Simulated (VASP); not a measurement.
# ZnCu2SnS4 (I-4) in VASP: settings compared, part 2 of 2

VASP 6.6.1. The steps go on from the part before.

### 3 Single point, PBEsol

This run uses another cell than the first one, of 18.96 Å³/atom.

Contents of INCAR:

```
SYSTEM = ZnCu2SnS4
  PREC = Accurate
  ENCUT = 520
  EDIFF = 1E-7
  ISMEAR = -1
  SIGMA = 0.05
  LREAL = .FALSE.
  LASPH = .TRUE.
  NELM = 80
  ALGO = Normal
  ISIF = 2
  LWAVE = .FALSE.
  LCHARG = .TRUE.
  GGA = PS
  LELF = .TRUE.
  LVHAR = .TRUE.
  NBANDS = 46
```

Contents of KPOINTS:

```
Automatic mesh
0
G
  7 7 7
  0 0 0
```

Contents of POSCAR:

```
ZnCu2SnS4
1.0
   -2.6668261451      2.6668261451      5.3323352772
    2.6668261451     -2.6668261451      5.3323352772
    2.6668261451      2.6668261451     -5.3323352772
Sn Zn Cu S
1 1 2 4
Direct
    0.5000000000      0.5000000000      0.0000000000
    0.2500000000      0.7500000000      0.5000000000
    0.7500000000      0.2500000000      0.5000000000
    0.0000000000      0.0000000000      0.0000000000
    0.6387492714      0.6299478280      0.5290592475
    0.8903099761      0.3612507286     -0.0088014434
    0.1008885805      0.1096900239      0.4709407525
    0.3700521720      0.8991114195      1.0088014434
```

Potentials or basis: VASP PAW PBE potentials, release 64 (Sn_d, Zn, Cu, S).

Launch:

```console
cat potpaw_PBE.64/Sn_d/POTCAR potpaw_PBE.64/Zn/POTCAR potpaw_PBE.64/Cu/POTCAR potpaw_PBE.64/S/POTCAR > POTCAR
mpirun -np 1 vasp_std > vasp.out
```

OUTCAR:

```text
SYSTEM = ZnCu2SnS4
   PREC = Accurate
   ENCUT = 520
   EDIFF = 1E-7
   ISMEAR = -1
   LREAL = .FALSE.
   LASPH = .TRUE.
   NELM = 80
   ISIF = 2
   GGA = PS

 ion  position               nearest neighbor table
   1  0.500  0.500  0.000-   8 2.43   5 2.43   7 2.43   6 2.43
   2  0.250  0.750  0.500-   8 2.31   5 2.31   7 2.31   6 2.31
   3  0.750  0.250  0.500-   5 2.25   8 2.25   7 2.25   6 2.25
   4  0.000  0.000  0.000-   5 2.25   7 2.25   6 2.25   8 2.25
   5  0.639  0.630  0.529-   3 2.25   4 2.25   2 2.31   1 2.43
   6  0.890  0.361  0.991-   3 2.25   4 2.25   2 2.31   1 2.43
   7  0.101  0.110  0.471-   3 2.25   4 2.25   2 2.31   1 2.43
   8  0.370  0.899  0.009-   3 2.25   4 2.25   2 2.31   1 2.43

  LATTYP: Found a body centered tetragonal cell.
 ALAT       =     5.3336522902
 C/A-ratio  =     1.9995061497

  Lattice vectors:

 A1 = (  -2.6668261451,   2.6668261451,   5.3323352772)
 A2 = (   2.6668261451,  -2.6668261451,   5.3323352772)
 A3 = (   2.6668261451,   2.6668261451,  -5.3323352772)

Analysis of symmetry for initial positions (statically):
[... 194 lines left out ...]
      1     -16.8467      2.00000
      2     -16.8424      2.00000
      3     -16.8424      2.00000
      4     -16.7588      2.00000
      5     -16.7540      2.00000
      6      -9.4748      2.00000
[... 1165 lines left out ...]
     45      11.4272      0.00000
     46      11.5399      0.00000

 [... further k-points ...]

------------------------ aborting loop because EDIFF is reached ----------------------------------------

  FORCE on cell =-STRESS in cart. coord.  units (eV):
  Direction    XX          YY          ZZ          XY          YZ          ZX
  --------------------------------------------------------------------------------------
  -------------------------------------------------------------------------------------
  Total        1.9851029      1.9851029      2.0241876      0.0000000      0.0000000      0.0000000
  in kB       20.9665391     20.9665391     21.3793497      0.0000004      0.0000000      0.0000000
  external PRESSURE =      21.1041427 kB  Pullay stress =       0.0000000 kB

 VOLUME and BASIS-vectors are now :
 -----------------------------------------------------------------------------
  energy-cutoff  :      520.00
  volume of cell :      151.69
      direct lattice vectors                 reciprocal lattice vectors
    -2.666826145  2.666826145  5.332335277     0.000000000  0.187488787  0.093767547
     2.666826145 -2.666826145  5.332335277     0.187488787  0.000000000  0.093767547
     2.666826145  2.666826145 -5.332335277     0.187488787  0.187488787  0.000000000

 POSITION                                       TOTAL-FORCE (eV/Angst)
 -----------------------------------------------------------------------------------
      0.00000      0.00000      5.33234        -0.000000      0.000000     -0.000000
      2.66683      0.00000      2.66617        -0.000000     -0.000000      0.000000
      0.00000      2.66683      2.66617        -0.000000      0.000000      0.000000
      0.00000      0.00000      0.00000        -0.000000     -0.000000      0.000000
      1.38744      1.43438      3.94400        -0.021487     -0.024715      0.024049
      1.23245      4.05426      1.38834         0.024715     -0.021487     -0.024049
      1.27939      1.23245     -1.38834         0.021487      0.024715      0.024049
      1.43438     -1.38744      6.72067        -0.024715      0.021487     -0.024049
 -----------------------------------------------------------------------------------
    total drift:                               -0.000015     -0.000015     -0.000010

  FREE ENERGIE OF THE ION-ELECTRON SYSTEM (eV)
  ---------------------------------------------------
  free  energy   TOTEN  =       -35.7973193151 eV

  energy  without entropy=      -35.7967742247  energy(sigma->0) =      -35.79704677
```

OSZICAR:

```text
N       E                     dE             d eps       ncg     rms          rms(c)
DAV:   1     0.734411370635E+03    0.73441E+03   -0.32014E+04  4816   0.203E+03
DAV:   2     0.933777921556E+02   -0.64103E+03   -0.61732E+03  4784   0.524E+02
DAV:   3    -0.284224069111E+02   -0.12180E+03   -0.11820E+03  5654   0.211E+02
DAV:   4    -0.382484198217E+02   -0.98260E+01   -0.96894E+01  6554   0.592E+01
DAV:   5    -0.386736452034E+02   -0.42523E+00   -0.42436E+00  7010   0.135E+01    0.195E+01
DAV:   6    -0.388154949510E+02   -0.14185E+00   -0.50375E+01  7150   0.117E+02    0.140E+01
DAV:   7    -0.356455821979E+02    0.31699E+01   -0.13272E+01  6304   0.985E+01    0.839E+00
DAV:   8    -0.359949414818E+02   -0.34936E+00   -0.60595E+00  7568   0.321E+01    0.463E+00
DAV:   9    -0.357991984500E+02    0.19574E+00   -0.18401E+00  6392   0.245E+01    0.848E-01
DAV:  10    -0.357962698346E+02    0.29286E-02   -0.12651E-01  7402   0.583E+00    0.327E-01
DAV:  11    -0.357971054211E+02   -0.83559E-03   -0.17349E-02  7634   0.222E+00    0.261E-01
DAV:  12    -0.357974838124E+02   -0.37839E-03   -0.39793E-03  7702   0.139E+00    0.145E-01
DAV:  13    -0.357973681824E+02    0.11563E-03   -0.96064E-04  7312   0.474E-01    0.759E-02
DAV:  14    -0.357973139660E+02    0.54216E-04   -0.28179E-04  7672   0.276E-01    0.396E-02
DAV:  15    -0.357973250468E+02   -0.11081E-04   -0.72015E-05  7232   0.999E-02    0.196E-02
DAV:  16    -0.357973187644E+02    0.62824E-05   -0.37220E-05  7104   0.118E-01    0.472E-03
DAV:  17    -0.357973193636E+02   -0.59919E-06   -0.69888E-06  7020   0.207E-02    0.291E-03
DAV:  18    -0.357973193151E+02    0.48494E-07   -0.12320E-07  3810   0.303E-03
   1 F= -.35797319E+02 E0= -.35797047E+02  d E =-.545090E-03
```

It took 12 min on 1 thread of Intel Xeon Platinum 8488C (Sapphire Rapids), shared host; peak memory 0.58 GiB.

What came out:

```
Free energy            : -35.7973 eV
Pressure               : 2.1 GPa
Largest force          : 0.041 eV/Å
Band gap on the k mesh : 0.20 eV
```

Forces on the atoms (eV/Å):
```
Sn   0.000  0.000  0.000
Zn   0.000  0.000  0.000
Cu   0.000  0.000  0.000
Cu   0.000  0.000  0.000
S   -0.021 -0.025  0.024
S    0.025 -0.021 -0.024
S    0.021  0.025  0.024
S   -0.025  0.021 -0.024
```

Caveat: semilocal functionals underestimate gaps, and a narrow one can read as zero; the PAW data sets were made with another functional, which shifts forces and pressure a little; spin-orbit coupling is left out, which moves the levels of the heavy elements. A k mesh can miss the band edges.

### 4 Single point, PBEsol

This run uses another cell than the first one, of 19.41 Å³/atom.

Contents of INCAR:

```
  PREC = Accurate
  ENCUT = 520
  EDIFF = 1E-6
  ISMEAR = -1
  SIGMA = 0.05
  LREAL = F
  LASPH = T
  NELM = 80
  ALGO = Normal
  ISIF = 2
  LWAVE = F
  LCHARG = T
  GGA = PS
  LELF = T
  LVHAR = T
  NBANDS = 46
```

Contents of KPOINTS:

```
Automatic mesh
0
Gamma
  7 7 7
```

Contents of POSCAR:

```
ZnCu2SnS4
1.0
   -2.6877428899      2.6877428899      5.3736893508
    2.6877428899     -2.6877428899      5.3736893508
    2.6877428899      2.6877428899     -5.3736893508
Sn Zn Cu S
1 1 2 4
Direct
    0.5000000000      0.5000000000      0.0000000000
    0.2500000000      0.7500000000      0.5000000000
    0.7500000000      0.2500000000      0.5000000000
    0.0000000000      0.0000000000      0.0000000000
    0.6384722711      0.6296429681      0.5280733625
    0.8896010913      0.3615277289     -0.0088293030
    0.1015696056      0.1103989087      0.4719266375
    0.3703570319      0.8984303944      1.0088293030
```

Launch:

```console
cat potpaw_PBE.64/Sn_d/POTCAR potpaw_PBE.64/Zn/POTCAR potpaw_PBE.64/Cu/POTCAR potpaw_PBE.64/S/POTCAR > POTCAR
mpirun -np 1 vasp_std > vasp.out
```

It took 11 min on 1 thread of Intel Xeon Platinum 8488C (Sapphire Rapids), shared host; peak memory 0.59 GiB.

It converged, with:

| Quantity | Value |
| --- | --- |
| Free energy | -35.8240 eV |
| Pressure | 0.2 GPa |
| Largest force | 0.036 eV/Å |
| Band gap on the k mesh | 0.13 eV |

Forces in eV/Å, atoms in the order of the input:
```
Sn   0.000  0.000  0.000
Zn   0.000  0.000  0.000
Cu   0.000  0.000  0.000
Cu   0.000  0.000  0.000
S   -0.018 -0.023  0.021
S    0.023 -0.018 -0.021
S    0.018  0.023  0.021
S   -0.023  0.018 -0.021
```

Levels at points of the mesh, in eV from the valence-band top:
| k point | band 32 | band 33 | band 34 | band 35 | band 36 | band 37 | band 38 | band 39 | band 40 | band 41 |
| --- | --- | --- | --- | --- | --- | --- | --- | --- | --- | --- |
| (0.00, 0.00, 0.00) | -1.84 | -1.64 | -0.05 | -0.05 | 0.00 | 0.13 | 1.79 | 2.67 | 3.61 | 3.61 |

Caveat: semilocal functionals underestimate gaps, and a narrow one can read as zero; the PAW data sets were made with another functional, which shifts forces and pressure a little; spin-orbit coupling is left out, which moves the levels of the heavy elements.

### 5 Overview

```tsv
level	cell	gap on the mesh (eV)	pressure (GPa)	largest force (eV/Å)
PBEsol+D3(BJ)	a = 6.648 Å, angles 131.8, 131.8, 70.6°, 8 atoms, atomic positions A	0.26	-3.8	0.62
PBEsol	a = 6.531 Å, angles 131.8, 131.8, 70.5°, 8 atoms, atomic positions B	0.20	2.1	0.04
PBEsol	a = 6.582 Å, angles 131.8, 131.8, 70.5°, 8 atoms, atomic positions C	0.13	0.2	0.04
```

Alike in all rows: task single point; potentials or basis VASP PAW PBE potentials, release 64 (Sn_d, Zn, Cu, S); no spin polarisation; k mesh 7 × 7 × 7; cutoff (eV) 520; smearing fermi-dirac 0.05 eV.

Caveats: semilocal functionals underestimate gaps, and a narrow one can read as zero; the PAW data sets were made with another functional, which shifts forces and pressure a little; spin-orbit coupling is left out, which moves the levels of the heavy elements; three body term missing (at least some runs); the cell stands under tension (at least some runs).

Total energies depend on the potentials used, so only differences within one code and one set of settings carry meaning.
